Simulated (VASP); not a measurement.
# AlCo (NiAs type) (P6_3/mmc) in VASP: a series of runs

The runs below take AlCo (NiAs type) through single point, relaxation of cell and atoms, with PBE.

All numbers are computed with VASP 6.6.1; they aren't measurements. Logs are shortened: lines on timing, memory, paths and dates and some standing lists are left out, and cuts for length are marked.

## 1. The cell of the first run

It takes space group P6_3/mmc (No. 194, hexagonal). The conventional cell has a = 2.669 Å, b = 2.669 Å, c = 7.492 Å, α = 90.00°, β = 90.00°, γ = 120.00°. Within 3.2 Å of Co (site symmetry -3m) lie 6 Al at 2.43 Å and 6 Co at 2.67 Å. Within 3.2 Å of Al (site symmetry -6m2) lie 6 Co at 2.43 Å and 6 Al at 2.67 Å.

## 2. Single point, PBE

Contents of INCAR:

```
ALGO = Normal
EDIFF = 1E-6
ENCUT = 600
GGA = PE
GGA_COMPAT = F
ISIF = 2
ISMEAR = -1
LASPH = T
LCHARG = F
LREAL = F
LWAVE = F
NBANDS = 28
NELM = 120
PREC = Accurate
SIGMA = 0.1
```

Contents of KPOINTS:

```
k-points
0
Gamma
  11 11 6
```

Contents of POSCAR:

```
AlCo
1.0
    2.6691995558      0.0000000000      0.0000000000
   -1.3345997779      2.3115946231      0.0000000000
    0.0000000000      0.0000000000      7.4915250831
Co Al
2 2
Direct
    0.0000000000      0.0000000000      0.0000000000
    0.0000000000      0.0000000000      0.5000000000
    0.3333333333      0.6666666667      0.2500000000
    0.6666666667      0.3333333333      0.7500000000
```

Potentials or basis: VASP PAW PBE potentials, release 64 (Co_sv, Al).

On the command line:

```bash
> cat potpaw_PBE.64/Co_sv/POTCAR potpaw_PBE.64/Al/POTCAR > POTCAR
> mpirun -np 1 vasp_std > vasp.out
```

OUTCAR:

```text
EDIFF = 1E-6
   ENCUT = 600
   GGA = PE
   ISIF = 2
   ISMEAR = -1
   LASPH = T
   LREAL = F
   NELM = 120
   PREC = Accurate

 ion  position               nearest neighbor table
   1  0.000  0.000  0.000-   3 2.43   4 2.43   4 2.43   3 2.43   4 2.43   3 2.43
   2  0.000  0.000  0.500-   3 2.43   4 2.43   4 2.43   3 2.43   4 2.43   3 2.43
   3  0.333  0.667  0.250-   1 2.43   2 2.43   1 2.43   2 2.43   1 2.43   2 2.43
   4  0.667  0.333  0.750-   1 2.43   2 2.43   1 2.43   2 2.43   1 2.43   2 2.43

  LATTYP: Found a hexagonal cell.
 ALAT       =     2.6691995558
 C/A-ratio  =     2.8066560504

  Lattice vectors:

 A1 = (   2.6691995558,   0.0000000000,   0.0000000000)
 A2 = (  -1.3345997779,   2.3115946231,   0.0000000000)
 A3 = (   0.0000000000,   0.0000000000,   7.4915250831)

Analysis of symmetry for initial positions (statically):
=====================================================================
 Subroutine PRICEL returns:
 Original cell was already a primitive cell.

 Routine SETGRP: Setting up the symmetry group for a
 hexagonal supercell.

 Subroutine GETGRP returns: Found 24 space group operations
 (whereof 12 operations were pure point group operations)
 out of a pool of 24 trial point group operations.

The static configuration has the point symmetry D_3d.
 The point group associated with its full space group is D_6h.

Analysis of symmetry for dynamics (positions and initial velocities):
=====================================================================
 Subroutine PRICEL returns:
 Original cell was already a primitive cell.

 Routine SETGRP: Setting up the symmetry group for a
 hexagonal supercell.

 Subroutine GETGRP returns: Found 24 space group operations
 (whereof 12 operations were pure point group operations)
 out of a pool of 24 trial point group operations.

The dynamic configuration has the point symmetry D_3d.
 The point group associated with its full space group is D_6h.

 Subroutine INISYM returns: Found 24 space group operations
 (whereof 12 operations are pure point group operations),
 and found     1 'primitive' translations

----------------------------------------------------------------------------------------

                                     Primitive cell

  volume of cell :      46.2235

  direct lattice vectors                    reciprocal lattice vectors
     2.669199556  0.000000000  0.000000000     0.374644150  0.216300901  0.000000000
    -1.334599778  2.311594623  0.000000000     0.000000000  0.432601802  0.000000000
     0.000000000  0.000000000  7.491525083     0.000000000  0.000000000  0.133484169

  length of vectors
     2.669199556  2.669199556  7.491525083     0.432601802  0.432601802  0.133484169

  position of ions in fractional coordinates (direct lattice)
     0.000000000  0.000000000  0.000000000
     0.000000000  0.000000000  0.500000000
     0.333333333  0.666666667  0.250000000
     0.666666667  0.333333333  0.750000000

  ion indices of the primitive-cell ions
   primitive index   ion index
                 1           1
                 2           2
                 3           3
                 4           4

----------------------------------------------------------------------------------------

 KPOINTS: k-points

Automatic generation of k-mesh.
 Grid dimensions read from file:
 generate k-points for:   11   11    6

 Generating k-lattice:

  Cartesian coordinates                     Fractional coordinates (reciprocal lattice)
     0.034058559  0.019663718  0.000000000     0.090909091  0.000000000  0.000000000
     0.000000000  0.039327437  0.000000000     0.000000000  0.090909091  0.000000000
     0.000000000  0.000000000  0.022247361     0.000000000  0.000000000  0.166666667

  Length of vectors
     0.039327437  0.039327437  0.022247361

  Shift w.r.t. Gamma in fractional coordinates (k-lattice)
     0.000000000  0.000000000  0.000000000

 Subroutine IBZKPT returns following result:
 ===========================================

 Found     64 irreducible k-points:

 Following reciprocal coordinates:
            Coordinates               Weight
  0.000000  0.000000  0.000000      1.000000
  0.090909 -0.000000  0.000000      6.000000
  0.181818 -0.000000  0.000000      6.000000
  0.272727 -0.000000  0.000000      6.000000
  0.363636 -0.000000  0.000000      6.000000
  0.454545 -0.000000  0.000000      6.000000
[... 16 lines left out ...]
  0.090909  0.090909  0.166667     12.000000
  0.181818  0.090909  0.166667     24.000000
 [... further k-points ...]
   k-points           NKPTS =     64   k-points in BZ     NKDIM =     64   number of bands    NBANDS=     28
   number of dos      NEDOS =    301   number of ions     NIONS =      4
   total plane-waves  NPLWV =  34560
   dimension x,y,z NGX =    24 NGY =   24 NGZ =   60
   dimension x,y,z NGXF=    48 NGYF=   48 NGZF=  120
   ions per type =               2   2
   NGX,Y,Z   is equivalent  to a cutoff of  14.95, 14.95, 13.31 a.u.
   NGXF,Y,Z  is equivalent  to a cutoff of  29.90, 29.90, 26.63 a.u.
 SYSTEM =  unknown system
   PREC   = accura    normal or accurate (medium, high low for compatibility)
   ISTART =      0    job   : 0-new  1-cont  2-samecut
   ICHARG =      2    charge: 1-file 2-atom 10-const
   ISPIN  =      1    spin polarized calculation?
   LNONCOLLINEAR =      F non collinear calculations
   LSORBIT =      F    spin-orbit coupling
   LASPH  =      T    aspherical Exc in radial PAW
   ENCUT  =  600.0 eV  44.10 Ry    6.64 a.u.   5.33  5.33 14.96*2*pi/ulx,y,z
   NELM   =    120;   NELMIN=  2; NELMDL= -5     # of ELM steps
   EDIFF  = 0.1E-05   stopping-criterion for ELM
   LREAL  =      F    real-space projection
   EDIFFG = 0.1E-04   stopping-criterion for IOM
   NSW    =      0    number of steps for IOM
   IBRION =     -1    ionic relax: 0-MD 1-quasi-New 2-CG
   NFREE  =      0    steps in history (QN), initial steepest desc. (CG)
   ISIF   =      2    stress and relaxation
   ISYM   =      2    0-nonsym 1-usesym 2-fastsym
   POTIM  = 0.5000    time-step for ionic-motion
   TEBEG  =    0.0;   TEEND  =   0.0 temperature during run
   PSTRESS=    0.0 pullay stress
   NELECT =      40.0000    total number of electrons
   NUPDOWN=      -1.0000    fix difference up-down
   EMIN   =  10.00;   EMAX   =-10.00  energy-range for DOS
   EFERMI =   0.00;   METHOD = LEGACY
   ISMEAR =    -1;   SIGMA  =   0.10  broadening in eV -4-tet -1-fermi 0-gaus
   EFERMI_NEDOS =   21; number of points for ismear=-14 and -15
   IALGO  =     38    algorithm
   IMIX   =      4    mixing-type and parameters
     AMIX     =   0.40;   BMIX     =  1.00
     AMIX_MAG =   1.60;   BMIX_MAG =  1.00
  volume/ion in A,a.u.               =      11.56        77.98
  Fermi-wavevector in a.u.,A,eV,Ry     =   1.560057  2.948081 33.113564  2.433778
  Thomas-Fermi vector in A             =   2.663325
   LORBIT       =      0    0 simple, 1 ext, 2 COOP (PROOUT), +10 PAW based schemes
   GGA     = PE    functional components
   LHFCALC =     F    Hartree Fock is set to
   AEXX    =    0.0000 exact exchange contribution
   IVDW    =     0    specifies the selected vdW correction
   LEPSILON=     F    determine dielectric tensor
   LRPA    =     F    only Hartree local field effects (RPA)
 non-spin polarized calculation
  energy-cutoff  :      600.00
  volume of cell :       46.22
 maximum number of plane-waves:      1566
 NGX is ok and might be reduce to    24
   NGX = 11   NGY = 11   NGZ = 29

 number of electron      39.9999981 magnetization

 Free energy of the ion-electron system (eV)
  ---------------------------------------------------
  ext. energy  EPLUGINS =         0.00000000
  ---------------------------------------------------
  free energy    TOTEN  =       -22.96041418 eV

  energy without entropy =      -22.84605057  energy(sigma->0) =      -22.90323238

 E-fermi :  11.2416     XC(G=0): -12.5006

 val. band max:       11.2322329175   @ k =   0.3636   0.1818   0.3333
 cond. band min:      11.2450358567   @ k =   0.2727  -0.0000   0.5000
 fundamental gap:      0.0128029392
 Fermi energy:        11.2416443130

 k-point     1 :       0.0000    0.0000    0.0000
  band No.  band energies     occupation
      1     -83.4063      2.00000
      2     -83.4063      2.00000
      3     -46.6755      2.00000
      4     -46.6755      2.00000
      5     -46.6746      2.00000
      6     -46.6746      2.00000
[... 20 lines left out ...]
     27      26.2429      0.00000
     28      26.2617      0.00000

 k-point     2 :       0.0909   -0.0000    0.0000
  band No.  band energies     occupation
      1     -83.4052      2.00000
      2     -83.4051      2.00000
      3     -46.6851      2.00000
      4     -46.6848      2.00000
      5     -46.6778      2.00000
      6     -46.6776      2.00000
[... 20 lines left out ...]
     27      23.8155      0.00000
     28      25.1573      0.00000

 k-point     3 :       0.1818   -0.0000    0.0000
  band No.  band energies     occupation
      1     -83.4021      2.00000
      2     -83.4020      2.00000
      3     -46.7111      2.00000
      4     -46.7103      2.00000
      5     -46.6841      2.00000
      6     -46.6838      2.00000
[... 20 lines left out ...]
     27      22.4987      0.00000
     28      23.9608      0.00000

 k-point     4 :       0.2727   -0.0000    0.0000
  band No.  band energies     occupation
      1     -83.3980      2.00000
      2     -83.3979      2.00000
      3     -46.7444      2.00000
      4     -46.7434      2.00000
      5     -46.6926      2.00000
      6     -46.6923      2.00000
[... 578 lines left out ...]
     27      19.7996      0.00000
     28      20.6946      0.00000

 k-point    23 :       0.0909    0.0909    0.1667
  band No.  band energies     occupation
      1     -83.4030      2.00000
      2     -83.4030      2.00000
      3     -46.7024      2.00000
      4     -46.7020      2.00000
      5     -46.6829      2.00000
      6     -46.6825      2.00000
[... 20 lines left out ...]
     27      22.7038      0.00000
     28      23.1345      0.00000

 k-point    24 :       0.1818    0.0909    0.1667
  band No.  band energies     occupation
      1     -83.3994      2.00000
      2     -83.3994      2.00000
      3     -46.7305      2.00000
      4     -46.7298      2.00000
      5     -46.6919      2.00000
      6     -46.6912      2.00000
[... 20 lines left out ...]
     27      21.2593      0.00000
     28      22.5059      0.00000

 [... further k-points ...]
[... 5 lines left out ...]
  --------------------------------------------------------------------------------------
  -------------------------------------------------------------------------------------
  Total        2.4191457      2.4191457      2.4270447     -0.0000000      0.0000000      0.0000000
  in kB       83.8512704     83.8512704     84.1250641     -0.0000000      0.0000000      0.0000000
  external PRESSURE =      83.9425349 kB  Pullay stress =       0.0000000 kB

 VOLUME and BASIS-vectors are now :
 -----------------------------------------------------------------------------
  energy-cutoff  :      600.00
  volume of cell :       46.22
      direct lattice vectors                 reciprocal lattice vectors
     2.669199556  0.000000000  0.000000000     0.374644150  0.216300901  0.000000000
    -1.334599778  2.311594623  0.000000000     0.000000000  0.432601802  0.000000000
     0.000000000  0.000000000  7.491525083     0.000000000  0.000000000  0.133484169

 POSITION                                       TOTAL-FORCE (eV/Angst)
 -----------------------------------------------------------------------------------
      0.00000      0.00000      0.00000         0.000000      0.000000     -0.000000
      0.00000      0.00000      3.74576         0.000000      0.000000     -0.000000
     -0.00000      1.54106      1.87288        -0.000000      0.000000      0.000000
      1.33460      0.77053      5.61864         0.000000      0.000000      0.000000
 -----------------------------------------------------------------------------------
    total drift:                               -0.000000      0.000000      0.000000

  FREE ENERGIE OF THE ION-ELECTRON SYSTEM (eV)
  ---------------------------------------------------
  free  energy   TOTEN  =       -22.9604141838 eV

  energy  without entropy=      -22.8460505722  energy(sigma->0) =      -22.90323238
```

Run time: 2.3 min. Hardware: 1 thread of Intel Xeon Platinum 8488C (Sapphire Rapids), shared host; peak memory 0.23 GiB.

What came out:

```
Free energy            : -22.9604 eV
Pressure               : 8.4 GPa
Band gap on the k mesh : zero (bands 20 and 21 overlap by 1.44 eV)
```

Caveat: the cell stands under pressure; the run has no spin polarisation.

## 3. Relaxation of cell and atoms, PBE, target pressure 10 GPa, at which the enthalpy is minimised

This run uses another cell than the first one, of 12.79 Å³/atom.

Contents of INCAR:

```
SYSTEM = AlCo
  PREC = Accurate
  ENCUT = 600
  EDIFF = 1E-7
  ISMEAR = -1
  SIGMA = 0.1
  LREAL = .False.
  LASPH = .True.
  NELM = 80
  ALGO = Normal
  ISIF = 3
  LWAVE = .False.
  LCHARG = .False.
  GGA = PE
  IBRION = 2
  NSW = 60
  EDIFFG = -0.005
  PSTRESS = 100.0
```

Contents of KPOINTS:

```
regular mesh
0
Gamma
  11 11 6
  0 0 0
```

Contents of POSCAR:

```
AlCo
1.0
    3.3654550188      0.0000000000      0.0000000000
   -1.6827275094      2.9145695416      0.0000000000
    0.0000000000      0.0000000000      5.2164552791
Co Al
2 2
Direct
    0.0000000000      0.0000000000      0.0000000000
    0.0000000000      0.0000000000      0.5000000000
    0.3333333333      0.6666666667      0.2500000000
    0.6666666667      0.3333333333      0.7500000000
```

Potentials or basis: VASP PAW PBE potentials, release 64 (Co, Al).

On the command line:

```bash
> cat potpaw_PBE.64/Co/POTCAR potpaw_PBE.64/Al/POTCAR > POTCAR
> mpirun -np 1 vasp_std > vasp.out
```

Wall time 15 min (1 thread of AMD EPYC 7R43 (Zen 3), shared host); peak memory 0.21 GiB.

Results (log left out):

- Free energy: -22.8163 eV
- Relaxed volume: 11.55 Å³/atom
- Relaxed cell: a = 2.671 Å, b = 2.671 Å, c = 7.477 Å, α = 90.00°, β = 90.00°, γ = 120.00°
- Space group after relaxing (to 0.1 Å): P6_3/mmc (No. 194)
- Energy change on relaxing (the run minimises the enthalpy): -313.7 meV/atom
- Ionic steps: 19
- Pressure after relaxing: 10.0 GPa
- Band gap on the k mesh: zero (bands 12 and 13 overlap by 1.45 eV)

Step by step:
| step | energy change (eV) | largest force (eV/Å) | pressure (GPa) | volume (Å³) |
| --- | --- | --- | --- | --- |
| 1 | 0.0000 | 0.0000 | 11.36 | 51.17 |
| 2 | -0.0979 | 0.0000 | 7.82 | 51.96 |
| 3 | -0.2289 | 0.0000 | 1.66 | 53.53 |
| 4 | -0.2372 | 0.0000 | 1.56 | 53.49 |
| 5 | -0.2591 | 0.0000 | 1.29 | 53.37 |
| 6 | -0.2952 | 0.0000 | 0.95 | 53.05 |
| 7 | -0.4634 | 0.0000 | 0.81 | 52.20 |
| 8 | -1.0736 | 0.0000 | 1.85 | 49.68 |
| 9 | 0.4874 | 0.0000 | 36.05 | 42.00 |
| 10 | -1.2559 | 0.0000 | 3.66 | 48.35 |
| 11 | -1.1323 | 0.0000 | 11.77 | 45.60 |
| 12 | -1.3011 | 0.0000 | 6.24 | 47.19 |
| 13 | -1.2903 | 0.0000 | 7.15 | 46.87 |
| 14 | -1.2374 | 0.0000 | 11.07 | 46.09 |
| 15 | -1.2745 | 0.0000 | 8.65 | 46.56 |
| 16 | -1.2616 | 0.0000 | 9.55 | 46.32 |
| 17 | -1.2559 | 0.0000 | 9.92 | 46.22 |
| 18 | -1.2554 | 0.0000 | 9.95 | 46.21 |
| 19 | -1.2548 | 0.0000 | 10.00 | 46.20 |

Final structure:
```xyz
4
Lattice="2.6711 0.0000 0.0000 -1.3356 2.3133 0.0000 0.0000 0.0000 7.4772" Properties=species:S:1:pos:R:3 pbc="T T T"
Co    0.0000    0.0000    0.0000
Co    0.0000    0.0000    3.7386
Al    0.0000    1.5422    1.8693
Al    1.3356    0.7711    5.6079
```

Levels at points of the mesh, in eV from the Fermi level:
| k point | band 10 | band 11 | band 12 | band 13 | band 14 | band 15 |
| --- | --- | --- | --- | --- | --- | --- |
| (0.00, 0.00, 0.00) | -1.22 | -0.67 | -0.67 | -0.56 | -0.56 | 4.04 |
| (0.00, 0.00, 0.50) | -1.42 | -0.62 | -0.62 | -0.62 | -0.62 | 7.06 |

Caveat: the cell is relaxed towards a set pressure, so the run minimises the enthalpy, not the energy; a cell axis changed by over 15 % at a fixed basis, so the end point is rough; the run has no spin polarisation. Spin polarisation is off, so any magnetic state and its effect on volume and gap are missing.
